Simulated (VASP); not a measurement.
# CmSiOs (P-6m2) in VASP: a series of runs

CmSiOs is run at these levels: PBEsol; tasks: single point.

Program: VASP 6.6.1. These are calculated values, not measurements. Logs are shortened: lines on timing, memory, paths and dates and some standing lists are left out, and cuts for length are marked.

## 1. The cell of the first run

Symmetry: P-6m2, No. 187, hexagonal system. Conventional cell: a = 4.109 Å, b = 4.109 Å, c = 3.959 Å, α = 90.00°, β = 90.00°, γ = 120.00°. Within 4.2 Å of Cm (site symmetry -6m2) lie 6 Os at 3.09 Å and 6 Si at 3.09 Å and 8 Cm at 3.96 to 4.11 Å. Os (site symmetry -6m2) has 3 Si at 2.37 Å and 6 Cm at 3.09 Å within 3.1 Å. Within 3.1 Å of Si (site symmetry -6m2) lie 3 Os at 2.37 Å and 6 Cm at 3.09 Å.

## 2. Single point, PBEsol, collinear spin

INCAR reads:

```
SYSTEM = CmSiOs
ALGO = Normal
EDIFF = 1E-6
ENCUT = 520
GGA = PS
ISIF = 2
ISMEAR = 0
ISPIN = 2
LASPH = .TRUE.
LCHARG = .FALSE.
LMAXMIX = 6
LORBIT = 11
LREAL = .FALSE.
LWAVE = .FALSE.
MAGMOM = 7.26 0 0
NBANDS = 26
NELM = 150
PREC = Accurate
SIGMA = 0.05
```

KPOINTS reads:

```
k-points
0
G
  10 10 8
  0 0 0
```

POSCAR reads:

```
CmSiOs
1.0
    4.1092443577      0.0000000000      0.0000000000
   -2.0546221788      3.5587100041      0.0000000000
    0.0000000000      0.0000000000      3.9586388390
Cm Os Si
1 1 1
Direct
    0.0000000000      0.0000000000      0.0000000000
    0.6666666667      0.3333333333      0.5000000000
    0.3333333333      0.6666666667      0.5000000000
```

Potentials or basis: VASP PAW PBE potentials, release 64 (Cm, Os, Si).

Run with:

```sh
> cat potpaw_PBE.64/Cm/POTCAR potpaw_PBE.64/Os/POTCAR potpaw_PBE.64/Si/POTCAR > POTCAR
> mpirun -np 1 vasp_std > vasp.out
```

OUTCAR:

```text
SYSTEM = CmSiOs
   EDIFF = 1E-6
   ENCUT = 520
   GGA = PS
   ISIF = 2
   ISMEAR = 0
   ISPIN = 2
   LASPH = .TRUE.
   LORBIT = 11
   LREAL = .FALSE.
   NELM = 150
   PREC = Accurate

 ion  position               nearest neighbor table
   1  0.000  0.000  0.000-   2 3.09   3 3.09   2 3.09   3 3.09   3 3.09   3 3.09   2 3.09   2 3.09
                             2 3.09   2 3.09   3 3.09   3 3.09
   2  0.667  0.333  0.500-   3 2.37   3 2.37   3 2.37   1 3.09   1 3.09   1 3.09   1 3.09   1 3.09
                             1 3.09
   3  0.333  0.667  0.500-   2 2.37   2 2.37   2 2.37   1 3.09   1 3.09   1 3.09   1 3.09   1 3.09
                             1 3.09

  LATTYP: Found a hexagonal cell.
 ALAT       =     4.1092443577
 C/A-ratio  =     0.9633495831

  Lattice vectors:

 A1 = (   4.1092443577,   0.0000000000,   0.0000000000)
 A2 = (  -2.0546221788,   3.5587100041,   0.0000000000)
 A3 = (   0.0000000000,   0.0000000000,   3.9586388390)

Analysis of symmetry for initial positions (statically):
=====================================================================
 Subroutine PRICEL returns:
 Original cell was already a primitive cell.

 Routine SETGRP: Setting up the symmetry group for a
 hexagonal supercell.

 Subroutine GETGRP returns: Found 12 space group operations
 (whereof 12 operations were pure point group operations)
 out of a pool of 24 trial point group operations.

The static configuration has the point symmetry D_3h.

Analysis of symmetry for dynamics (positions and initial velocities):
=====================================================================
 Subroutine PRICEL returns:
 Original cell was already a primitive cell.

 Routine SETGRP: Setting up the symmetry group for a
 hexagonal supercell.

 Subroutine GETGRP returns: Found 12 space group operations
 (whereof 12 operations were pure point group operations)
 out of a pool of 24 trial point group operations.

The dynamic configuration has the point symmetry D_3h.

Analysis of structural, dynamic, and magnetic symmetry:
=====================================================================
 Subroutine PRICEL returns:
 Original cell was already a primitive cell.

 Routine SETGRP: Setting up the symmetry group for a
 hexagonal supercell.

 Subroutine GETGRP returns: Found 12 space group operations
 (whereof 12 operations were pure point group operations)
 out of a pool of 24 trial point group operations.

The overall configuration has the point symmetry D_3h.

 Subroutine INISYM returns: Found 12 space group operations
 (whereof 12 operations are pure point group operations),
 and found     1 'primitive' translations

----------------------------------------------------------------------------------------

                                     Primitive cell

  volume of cell :      57.8896

  direct lattice vectors                    reciprocal lattice vectors
     4.109244358  0.000000000  0.000000000     0.243353744  0.140500350  0.000000000
    -2.054622179  3.558710004  0.000000000     0.000000000  0.281000699  0.000000000
     0.000000000  0.000000000  3.958638839     0.000000000  0.000000000  0.252612082

  length of vectors
     4.109244358  4.109244358  3.958638839     0.281000699  0.281000699  0.252612082

  position of ions in fractional coordinates (direct lattice)
     0.000000000  0.000000000  0.000000000
     0.666666667  0.333333333  0.500000000
     0.333333333  0.666666667  0.500000000

  ion indices of the primitive-cell ions
   primitive index   ion index
                 1           1
                 2           2
                 3           3

----------------------------------------------------------------------------------------

 KPOINTS: k-points

Automatic generation of k-mesh.
 Grid dimensions read from file:
 generate k-points for:   10   10    8

 Generating k-lattice:

  Cartesian coordinates                     Fractional coordinates (reciprocal lattice)
     0.024335374  0.014050035  0.000000000     0.100000000 -0.000000000  0.000000000
     0.000000000  0.028100070  0.000000000     0.000000000  0.100000000  0.000000000
     0.000000000  0.000000000  0.031576510     0.000000000  0.000000000  0.125000000

  Length of vectors
     0.028100070  0.028100070  0.031576510

  Shift w.r.t. Gamma in fractional coordinates (k-lattice)
     0.000000000  0.000000000  0.000000000

 Subroutine IBZKPT returns following result:
 ===========================================

 Found     70 irreducible k-points:

 Following reciprocal coordinates:
            Coordinates               Weight
  0.000000  0.000000  0.000000      1.000000
  0.100000  0.000000  0.000000      6.000000
  0.200000  0.000000  0.000000      6.000000
  0.300000 -0.000000  0.000000      6.000000
  0.400000 -0.000000  0.000000      6.000000
  0.500000 -0.000000  0.000000      3.000000
[... 16 lines left out ...]
  0.300000  0.100000  0.125000     24.000000
  0.400000  0.100000  0.125000     24.000000
 [... further k-points ...]
   k-points           NKPTS =     70   k-points in BZ     NKDIM =     70   number of bands    NBANDS=     26
   number of dos      NEDOS =    301   number of ions     NIONS =      3
   total plane-waves  NPLWV =  30720
   dimension x,y,z NGX =    32 NGY =   32 NGZ =   30
   dimension x,y,z NGXF=    64 NGYF=   64 NGZF=   60
   ions per type =               1   1   1
   NGX,Y,Z   is equivalent  to a cutoff of  12.95, 12.95, 12.60 a.u.
   NGXF,Y,Z  is equivalent  to a cutoff of  25.89, 25.89, 25.20 a.u.
 SYSTEM =  CmSiOs
   PREC   = accura    normal or accurate (medium, high low for compatibility)
   ISTART =      0    job   : 0-new  1-cont  2-samecut
   ICHARG =      2    charge: 1-file 2-atom 10-const
   ISPIN  =      2    spin polarized calculation?
   LNONCOLLINEAR =      F non collinear calculations
   LSORBIT =      F    spin-orbit coupling
   LASPH  =      T    aspherical Exc in radial PAW
   ENCUT  =  520.0 eV  38.22 Ry    6.18 a.u.   7.64  7.64  7.36*2*pi/ulx,y,z
   NELM   =    150;   NELMIN=  2; NELMDL= -5     # of ELM steps
   EDIFF  = 0.1E-05   stopping-criterion for ELM
   LREAL  =      F    real-space projection
   EDIFFG = 0.1E-04   stopping-criterion for IOM
   NSW    =      0    number of steps for IOM
   IBRION =     -1    ionic relax: 0-MD 1-quasi-New 2-CG
   NFREE  =      0    steps in history (QN), initial steepest desc. (CG)
   ISIF   =      2    stress and relaxation
   ISYM   =      2    0-nonsym 1-usesym 2-fastsym
   POTIM  = 0.5000    time-step for ionic-motion
   TEBEG  =    0.0;   TEEND  =   0.0 temperature during run
   PSTRESS=    0.0 pullay stress
   NELECT =      30.0000    total number of electrons
   NUPDOWN=      -1.0000    fix difference up-down
   EMIN   =  10.00;   EMAX   =-10.00  energy-range for DOS
[... 5 lines left out ...]
     AMIX     =   0.40;   BMIX     =  1.00
     AMIX_MAG =   1.60;   BMIX_MAG =  1.00
  volume/ion in A,a.u.               =      19.30       130.22
  Fermi-wavevector in a.u.,A,eV,Ry     =   1.314968  2.484929 23.526380  1.729140
  Thomas-Fermi vector in A             =   2.445183
   LORBIT       =     11    0 simple, 1 ext, 2 COOP (PROOUT), +10 PAW based schemes
   GGA     = PS    functional components
   LHFCALC =     F    Hartree Fock is set to
   AEXX    =    0.0000 exact exchange contribution
   IVDW    =     0    specifies the selected vdW correction
   LEPSILON=     F    determine dielectric tensor
   LRPA    =     F    only Hartree local field effects (RPA)
 spin polarized calculation
 Gauss-broadening in eV      SIGMA  =   0.05
  energy-cutoff  :      520.00
  volume of cell :       57.89
 maximum number of plane-waves:      1581
 NGX is ok and might be reduce to    32
   NGX = 15   NGY = 15   NGZ = 15

 number of electron      30.0000001 magnetization       6.7872135

 Free energy of the ion-electron system (eV)
  ---------------------------------------------------
  ext. energy  EPLUGINS =         0.00000000
  ---------------------------------------------------
  free energy    TOTEN  =       -37.28635011 eV

  energy without entropy =      -37.28421317  energy(sigma->0) =      -37.28528164

 E-fermi :   9.2857     XC(G=0): -11.9442

 val. band max:        9.2813212813   @ k =   0.1000   0.0000   0.0000
 cond. band min:       9.3102179371   @ k =   0.3000   0.1000   0.2500
 fundamental gap:      0.0288966558
 Fermi energy:         9.2857268089

 spin component 1

 k-point     1 :       0.0000    0.0000    0.0000
  band No.  band energies     occupation
      1     -42.2595      1.00000
      2     -12.0583      1.00000
      3     -12.0583      1.00000
      4     -12.0359      1.00000
      5      -1.1637      1.00000
      6       4.8775      1.00000
[... 18 lines left out ...]
     25      15.9449      0.00000
     26      16.7963      0.00000
[... 644 lines left out ...]
      4     -12.0576      1.00000
      5       1.0229      1.00000
      6       3.6380      1.00000
[... 18 lines left out ...]
     25      15.2167      0.00000
     26      17.0409      0.00000

 [... further k-points ...]

 spin component 2

 k-point     1 :       0.0000    0.0000    0.0000
  band No.  band energies     occupation
      1     -38.7007      1.00000
      2      -9.4854      1.00000
      3      -9.4733      1.00000
      4      -9.4733      1.00000
      5      -1.0418      1.00000
      6       5.0519      1.00000
[... 18 lines left out ...]
     25      16.5952      0.00000
     26      17.3444      0.00000
[... 644 lines left out ...]
      4      -9.5140      1.00000
      5       1.1489      1.00000
      6       3.8806      1.00000
[... 18 lines left out ...]
     25      15.9920      0.00000
     26      17.6616      0.00000

 [... further k-points ...]

------------------------ aborting loop because EDIFF is reached ----------------------------------------

  FORCE on cell =-STRESS in cart. coord.  units (eV):
  Direction    XX          YY          ZZ          XY          YZ          ZX
  --------------------------------------------------------------------------------------
  -------------------------------------------------------------------------------------
  Total        0.0223028      0.0223028     -0.2233685      0.0000000      0.0000000      0.0000000
  in kB        0.6172618      0.6172618     -6.1820427      0.0000000      0.0000000      0.0000000
  external PRESSURE =      -1.6491730 kB  Pullay stress =       0.0000000 kB

 VOLUME and BASIS-vectors are now :
 -----------------------------------------------------------------------------
  energy-cutoff  :      520.00
  volume of cell :       57.89
      direct lattice vectors                 reciprocal lattice vectors
     4.109244358  0.000000000  0.000000000     0.243353744  0.140500350  0.000000000
    -2.054622179  3.558710004  0.000000000     0.000000000  0.281000699  0.000000000
     0.000000000  0.000000000  3.958638839     0.000000000  0.000000000  0.252612082

 POSITION                                       TOTAL-FORCE (eV/Angst)
 -----------------------------------------------------------------------------------
      0.00000      0.00000      0.00000         0.000000     -0.000000      0.000000
      2.05462      1.18624      1.97932         0.000000     -0.000000      0.000000
     -0.00000      2.37247      1.97932        -0.000000      0.000000      0.000000
 -----------------------------------------------------------------------------------
    total drift:                                0.000000     -0.000000      0.000000

  FREE ENERGIE OF THE ION-ELECTRON SYSTEM (eV)
  ---------------------------------------------------
  free  energy   TOTEN  =       -37.2863501110 eV

  energy  without entropy=      -37.2842131707  energy(sigma->0) =      -37.28528164

 total charge

# of ion       s       p       d       f       tot
--------------------------------------------------
    1        2.186   6.245   0.805   7.012  16.248
    2        0.720   0.507   6.243   0.000   7.469
    3        0.769   0.921   0.000   0.000   1.690
--------------------------------------------------
tot          3.675   7.673   7.048   7.012  25.406

 magnetization (x)

# of ion       s       p       d       f       tot
--------------------------------------------------
    1        0.024  -0.087   0.138   6.517   6.592
    2       -0.012   0.014  -0.062   0.000  -0.060
    3       -0.008  -0.016   0.000   0.000  -0.024
--------------------------------------------------
tot          0.003  -0.089   0.076   6.517   6.508
```

Wall time 8.4 min (1 thread of Intel Xeon Platinum 8259CL at 2.50GHz (Skylake/Cascade Lake), shared host); peak memory 0.36 GiB.

Results:

| Quantity | Value |
| --- | --- |
| Free energy | -37.2864 eV |
| Pressure | -0.2 GPa |
| Net moment | 6.79 μB per cell |
| Site moments | Cm +6.59; Os -0.06; Si -0.02 μB |
| Valence electrons inside the program's atomic spheres | Cm 16.25; Os 7.47; Si 1.69 |

Caveat: the magnetic or orbital state may not be the lowest; the PAW data sets were made with another functional, which shifts forces and pressure a little; spin-orbit coupling is left out, which moves the levels of the heavy elements.

[end of part 1 of 2]
